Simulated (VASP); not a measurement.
# SiO2 in VASP: single point with PBE0

Aim: the single point of SiO2 with PBE0.

All numbers are computed with VASP 6.6.1; they aren't measurements. Logs are shortened: lines on timing, memory, paths and dates and some standing lists are left out, and cuts for length are marked.

### Step 1. The cell of the first run

The cell holds a slab with vacuum, 3 atoms: a = 2.599 Å, b = 2.599 Å, c = 28.129 Å, α = 90.00°, β = 90.00°, γ = 120.00°.

### Step 2. Single point, PBE0

Contents of POSCAR:

```
SiO2
1.0
    2.5989675079      0.0000000000      0.0000000000
   -1.2994837539      2.2507718854      0.0000000000
    0.0000000000      0.0000000000     28.1290830376
Si O
1 2
Direct
    0.3333333333      0.6666666667      0.3199535508
    0.6666666667      0.3333333333      0.3579920144
    0.6666666667      0.3333333333      0.2819150873
```

Contents of INCAR.step1:

```
SYSTEM = SiO2
  ALGO = Normal
  DIPOL = 0.5 0.5 0.320
  EDIFF = 1E-5
  ENCUT = 520
  GGA = PE
  IDIPOL = 3
  ISIF = 2
  ISMEAR = 0
  LASPH = .True.
  LDIPOL = .True.
  LREAL = .False.
  LWAVE = .True.
  NBANDS = 15
  NELM = 80
  PREC = Accurate
  SIGMA = 0.01
```

Contents of INCAR.step2:

```
SYSTEM = SiO2
  AEXX = 0.25
  ALGO = Normal
  DIPOL = 0.5 0.5 0.320
  EDIFF = 1E-7
  ENCUT = 520
  GGA = PE
  IDIPOL = 3
  ISIF = 2
  ISMEAR = 0
  ISTART = 1
  LASPH = .True.
  LCHARG = .True.
  LDIPOL = .True.
  LELF = .True.
  LHFCALC = .True.
  LREAL = .False.
  LVACPOTAV = .True.
  LVHAR = .True.
  LWAVE = .False.
  NBANDS = 15
  NELM = 80
  PREC = Accurate
  PRECFOCK = Normal
  SIGMA = 0.01
```

Contents of KPOINTS:

```
k-points
0
Gamma
  9 9 1
  0 0 0
```

Potentials or basis: VASP PAW PBE potentials, release 64 (Si, O).

Run with:

```
$ cat potpaw_PBE.64/Si/POTCAR potpaw_PBE.64/O/POTCAR > POTCAR
$ cp INCAR.step1 INCAR
$ mpirun -np 1 vasp_std > vasp.out
$ cp INCAR.step2 INCAR
$ mpirun -np 1 vasp_std > vasp.out
```

OUTCAR:

```text
SYSTEM = SiO2
   AEXX = 0.25
   EDIFF = 1E-7
   ENCUT = 520
   GGA = PE
   ISIF = 2
   ISMEAR = 0
   ISTART = 1
   LASPH = .True.
   LHFCALC = .True.
   LREAL = .False.
   NELM = 80
   PREC = Accurate
   PRECFOCK = Normal

 ion  position               nearest neighbor table
   1  0.333  0.667  0.320-   3 1.84   3 1.84   3 1.84   2 1.84   2 1.84   2 1.84
   2  0.667  0.333  0.358-   1 1.84   1 1.84   1 1.84
   3  0.667  0.333  0.282-   1 1.84   1 1.84   1 1.84

  LATTYP: Found a hexagonal cell.
 ALAT       =     2.5989675079
 C/A-ratio  =    10.8231761082

  Lattice vectors:

 A1 = (   2.5989675079,   0.0000000000,   0.0000000000)
 A2 = (  -1.2994837539,   2.2507718854,   0.0000000000)
 A3 = (   0.0000000000,   0.0000000000,  28.1290830376)

Analysis of symmetry for initial positions (statically):
=====================================================================
 Subroutine PRICEL returns:
 Original cell was already a primitive cell.

 Routine SETGRP: Setting up the symmetry group for a
 hexagonal supercell.

 Subroutine GETGRP returns: Found 12 space group operations
 (whereof  6 operations were pure point group operations)
 out of a pool of 24 trial point group operations.

The static configuration has the point symmetry C_3v.
 The point group associated with its full space group is D_3h.

Analysis of symmetry for dynamics (positions and initial velocities):
=====================================================================
 Subroutine PRICEL returns:
 Original cell was already a primitive cell.

 Routine SETGRP: Setting up the symmetry group for a
 hexagonal supercell.

 Subroutine GETGRP returns: Found 12 space group operations
 (whereof  6 operations were pure point group operations)
 out of a pool of 24 trial point group operations.

The dynamic configuration has the point symmetry C_3v.
 The point group associated with its full space group is D_3h.

 Subroutine INISYM returns: Found 12 space group operations
 (whereof  6 operations are pure point group operations),
 and found     1 'primitive' translations

----------------------------------------------------------------------------------------

                                     Primitive cell

  volume of cell :     164.5462

  direct lattice vectors                    reciprocal lattice vectors
     2.598967508  0.000000000  0.000000000     0.384768181  0.222146013  0.000000000
    -1.299483754  2.250771885  0.000000000     0.000000000  0.444292026  0.000000000
     0.000000000  0.000000000 28.129083038     0.000000000  0.000000000  0.035550395

  length of vectors
     2.598967508  2.598967508 28.129083038     0.444292026  0.444292026  0.035550395

  position of ions in fractional coordinates (direct lattice)
     0.333333333  0.666666667  0.319953551
     0.666666667  0.333333333  0.357992014
     0.666666667  0.333333333  0.281915087

  ion indices of the primitive-cell ions
   primitive index   ion index
                 1           1
                 2           2
                 3           3

----------------------------------------------------------------------------------------

 KPOINTS: k-points

Automatic generation of k-mesh.
 Grid dimensions read from file:
 generate k-points for:    9    9    1

 Generating k-lattice:

  Cartesian coordinates                     Fractional coordinates (reciprocal lattice)
     0.042752020  0.024682890  0.000000000     0.111111111 -0.000000000  0.000000000
     0.000000000  0.049365781  0.000000000     0.000000000  0.111111111  0.000000000
     0.000000000  0.000000000  0.035550395     0.000000000  0.000000000  1.000000000

  Length of vectors
     0.049365781  0.049365781  0.035550395

  Shift w.r.t. Gamma in fractional coordinates (k-lattice)
     0.000000000  0.000000000  0.000000000

 Subroutine IBZKPT returns following result:
 ===========================================

 Found     12 irreducible k-points:

 Following reciprocal coordinates:
            Coordinates               Weight
  0.000000  0.000000  0.000000      1.000000
  0.111111  0.000000  0.000000      6.000000
  0.222222  0.000000  0.000000      6.000000
  0.333333 -0.000000  0.000000      6.000000
  0.444444  0.000000  0.000000      6.000000
  0.111111  0.111111  0.000000      6.000000
  0.222222  0.111111  0.000000     12.000000
  0.333333  0.111111  0.000000     12.000000
  0.444444  0.111111  0.000000      6.000000
  0.222222  0.222222  0.000000      6.000000
  0.333333  0.222222  0.000000     12.000000
  0.333333  0.333333  0.000000      2.000000
   k-points           NKPTS =     12   k-points in BZ     NKDIM =     81   number of bands    NBANDS=     15
   number of dos      NEDOS =    301   number of ions     NIONS =      3
   total plane-waves  NPLWV =  84000
   dimension x,y,z NGX =    20 NGY =   20 NGZ =  210
   dimension x,y,z NGXF=    40 NGYF=   40 NGZF=  420
   ions per type =               1   2
   NGX,Y,Z   is equivalent  to a cutoff of  12.79, 12.79, 12.41 a.u.
   NGXF,Y,Z  is equivalent  to a cutoff of  25.59, 25.59, 24.82 a.u.
 SYSTEM =  SiO2
   PREC   = accura    normal or accurate (medium, high low for compatibility)
   ISTART =      1    job   : 0-new  1-cont  2-samecut
   ICHARG =      0    charge: 1-file 2-atom 10-const
   ISPIN  =      1    spin polarized calculation?
   LNONCOLLINEAR =      F non collinear calculations
   LSORBIT =      F    spin-orbit coupling
   LASPH  =      T    aspherical Exc in radial PAW
   ENCUT  =  520.0 eV  38.22 Ry    6.18 a.u.   4.83  4.83 52.30*2*pi/ulx,y,z
   NELM   =     80;   NELMIN=  2; NELMDL=  0     # of ELM steps
   EDIFF  = 0.1E-06   stopping-criterion for ELM
   LREAL  =      F    real-space projection
   EDIFFG = 0.1E-05   stopping-criterion for IOM
   NSW    =      0    number of steps for IOM
   IBRION =     -1    ionic relax: 0-MD 1-quasi-New 2-CG
   NFREE  =      0    steps in history (QN), initial steepest desc. (CG)
   ISIF   =      2    stress and relaxation
   ISYM   =      3    0-nonsym 1-usesym 2-fastsym
   POTIM  = 0.5000    time-step for ionic-motion
   TEBEG  =    0.0;   TEEND  =   0.0 temperature during run
   PSTRESS=    0.0 pullay stress
   NELECT =      16.0000    total number of electrons
   NUPDOWN=      -1.0000    fix difference up-down
   EMIN   =  10.00;   EMAX   =-10.00  energy-range for DOS
   EFERMI =   0.00;   METHOD = LEGACY
   ISMEAR =     0;   SIGMA  =   0.01  broadening in eV -4-tet -1-fermi 0-gaus
   EFERMI_NEDOS =   21; number of points for ismear=-14 and -15
   IALGO  =     38    algorithm
   IMIX   =      1    mixing-type and parameters
     AMIX     =   0.40;   BMIX     =  1.00
     AMIX_MAG =   1.60;   BMIX_MAG =  1.00
  volume/ion in A,a.u.               =      54.85       370.14
  Fermi-wavevector in a.u.,A,eV,Ry     =   0.752810  1.422605  7.710738  0.566723
  Thomas-Fermi vector in A             =   1.850106
   LORBIT       =      0    0 simple, 1 ext, 2 COOP (PROOUT), +10 PAW based schemes
   GGA     = PE    functional components
   LHFCALC =     T    Hartree Fock is set to
   PRECFOCK=normal    Normal, Fast or Accurate (Low or Medium for compatibility)
   ENCUT4O =  -1.0   cutoff for four orbital integrals eV
   NKREDX  =     1    reduce k-point grid by
   NKREDY  =     1    reduce k-point grid by
   NKREDZ  =     1    reduce k-point grid by
   AEXX    =    0.2500 exact exchange contribution
   HFSCREEN=    0.0000 screening length (either q_TF or 0.3 A-1)
   HFSCREENC=   0.0000 screening length for correlation (either q_TF or 0.3 A-1)
   ENCUTFOCK=  -1.0 apply spherical cutoff to Coloumb kernel
   IVDW    =     0    specifies the selected vdW correction
   LEPSILON=     F    determine dielectric tensor
   LRPA    =     F    only Hartree local field effects (RPA)
 non-spin polarized calculation
 Gauss-broadening in eV      SIGMA  =   0.01
  energy-cutoff  :      520.00
  volume of cell :      164.55
 maximum number of plane-waves:      4473
 NGX is ok and might be reduce to    20
  NGX = 16; NGY = 16; NGZ =162

 number of electron      16.0000009 magnetization

 dipolmoment           0.000000      0.000000      0.000003 electrons x Angstroem

 Free energy of the ion-electron system (eV)
  ---------------------------------------------------
  ext. energy  EPLUGINS =         0.00000000
  ---------------------------------------------------
  free energy    TOTEN  =       -27.19544008 eV

  energy without entropy =      -27.19544008  energy(sigma->0) =      -27.19544008

 E-fermi :  -8.0177     XC(G=0):  -1.6756

 val. band max:       -8.1220698719   @ k =   0.3333   0.3333   0.0000
 cond. band min:      -2.0693594108   @ k =   0.0000   0.0000   0.0000
 fundamental gap:      6.0527104611
 Fermi energy:        -8.0177048534

 k-point     1 :       0.0000    0.0000    0.0000
  band No.  band energies     occupation
      1     -31.7907      2.00000
      2     -28.2687      2.00000
      3     -15.1590      2.00000
      4     -10.1817      2.00000
      5     -10.1817      2.00000
      6      -9.3740      2.00000
      7      -8.6155      2.00000
      8      -8.6155      2.00000
      9      -2.0694      0.00000
     10       2.3141      0.00000
     11       2.3191      0.00000
     12       2.5946      0.00000
     13       2.8787      0.00000
     14       3.4485      0.00000
     15       3.7855      0.00000
[... 181 lines left out ...]
 k-point    12 :       0.3333    0.3333    0.0000
  band No.  band energies     occupation
      1     -28.9027      2.00000
      2     -26.2021      2.00000
      3     -16.5334      2.00000
      4     -16.2820      2.00000
      5     -13.3657      2.00000
      6     -12.6057      2.00000
      7     -12.4846      2.00000
      8      -8.1221      2.00000
      9       0.2341      0.00000
     10       2.9846      0.00000
     11       8.9115      0.00000
     12       9.2560      0.00000
     13       9.7990      0.00000
     14      10.5853      0.00000
     15      11.2568      0.00000

------------------------ aborting loop because EDIFF is reached ----------------------------------------

  FORCE on cell =-STRESS in cart. coord.  units (eV):
  Direction    XX          YY          ZZ          XY          YZ          ZX
  --------------------------------------------------------------------------------------
  -------------------------------------------------------------------------------------
  Total       -0.2542656     -0.2542656     -0.5895677     -0.0000000      0.0000000      0.0000000
  in kB       -2.4757702     -2.4757702     -5.7405873     -0.0000000      0.0000000      0.0000000
  external PRESSURE =      -3.5640426 kB  Pullay stress =       0.0000000 kB

 VOLUME and BASIS-vectors are now :
 -----------------------------------------------------------------------------
  energy-cutoff  :      520.00
  volume of cell :      164.55
      direct lattice vectors                 reciprocal lattice vectors
     2.598967508  0.000000000  0.000000000     0.384768181  0.222146013  0.000000000
    -1.299483754  2.250771885  0.000000000     0.000000000  0.444292026  0.000000000
     0.000000000  0.000000000 28.129083038     0.000000000  0.000000000  0.035550395

 POSITION                                       TOTAL-FORCE (eV/Angst)
 -----------------------------------------------------------------------------------
     -0.00000      1.50051      9.00000        -0.000000      0.000000      0.000000
      1.29948      0.75026     10.06999         0.000000      0.000000     -0.246443
      1.29948      0.75026      7.93001         0.000000      0.000000      0.246443
 -----------------------------------------------------------------------------------
    total drift:                               -0.000001      0.000001      0.000004

  FREE ENERGIE OF THE ION-ELECTRON SYSTEM (eV)
  ---------------------------------------------------
  free  energy   TOTEN  =       -27.1954400750 eV

  energy  without entropy=      -27.1954400750  energy(sigma->0) =      -27.19544008

 vacuum level on the upper side and lower side of the slab         2.346         2.346
```

Wall time 31 min (1 thread of AMD EPYC 7R13 (Zen 3), shared host); peak memory 0.29 GiB.

What came out:

| Property | Result |
| --- | --- |
| Free energy | -27.1954 eV |
| Largest force | 0.246 eV/Å |
| Band gap on the k mesh | 6.05 eV, indirect (least direct gap 6.55 eV) |

Forces in eV/Å, atoms in the order of the input:
```
Si   0.000  0.000  0.000
O    0.000  0.000 -0.246
O    0.000  0.000  0.246
```

Levels at points of the mesh, in eV from the valence-band top:
```tsv
k point	band 4	band 5	band 6	band 7	band 8	band 9	band 10	band 11	band 12	band 13
(0.00, 0.00, 0.00)	-2.06	-2.06	-1.25	-0.49	-0.49	6.05	10.44	10.44	10.72	11.00
```

Caveat: the PAW data sets were made with another functional, which shifts forces and pressure a little.
